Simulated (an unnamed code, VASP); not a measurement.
# FeC2S2N2: VASP beside the unnamed code

```
Fe C S N
1.0
     5.31500   -1.87100    0.00000
     5.31500    1.87100    0.00000
    -1.60035    0.00000    5.95677
Fe C S N
1 2 2 2
Direct
  0.00000 0.00000 0.00000
  0.75861 0.75861 0.22200
  0.24139 0.24139 0.77800
  0.61030 0.61030 0.26680
  0.38970 0.38970 0.73320
  0.85963 0.85963 0.17658
  0.14037 0.14037 0.82342
```

Alike in both runs: task electric field gradients; functional PBE; k mesh 9 × 9 × 6; occupations fermi-dirac, width 0.05 eV; collinear spin.

|  | VASP | unnamed code |
| --- | --- | --- |
| version | VASP 6.6.1 | unnamed code |
| potentials or method | VASP PAW PBE potentials, release 64 (Fe, C, S, N) | plane-wave PAW, scalar-relativistic |
| plane-wave cutoff (eV) | 520 | 420 |
| valence electrons in the cell | 38 | 46 |

The unnamed code gave:

| Item | Value |
| --- | --- |
| pressure (GPa) | -1.0 |
| traceless stress, the component that is largest in VASP (GPa) | -3.18 |
| rms of the force components (eV/Å) | 0.256 |
| net moment per atom (μB) | 0.57 |
| size of the moment on the site where the two differ most (μB) | 3.21 |
| size of Vzz on the site where it differs most (V/Å²) | 25.9 |

Estimate VASP's values.

pressure (GPa): -1.0; traceless stress, the component that is largest in VASP (GPa): -3.12; rms of the force components (eV/Å): 0.403; net moment per atom (μB): 0.57; size of the moment on the site where the two differ most (μB): 3.44; size of Vzz on the site where it differs most (V/Å²): 40.9.

Site moments also hang on the region over which each program counts them. Atom by atom the forces differ by 0.181 eV/Å (rms over components). VASP's potentials hold 38 valence electrons a cell and the unnamed code's 46, so a difference there can come from the potentials and not from the codes.

Noted on VASP's run: the standard files for N, O and F lose accuracy on very short bonds.

Cost of the runs:

- unnamed code: 120 s of wall time on 1 thread of an Arm Neoverse V2, started by `dft run input.yaml --threads 1 --pin off --max-ram 3072MiB --backend cpu --events-out ev --progress --plain --runs-dir out`.

Each time is that of a single run on a host shared with other jobs, which can slow it. A run may also have computed things that aren't shown. The unnamed code was a development build.
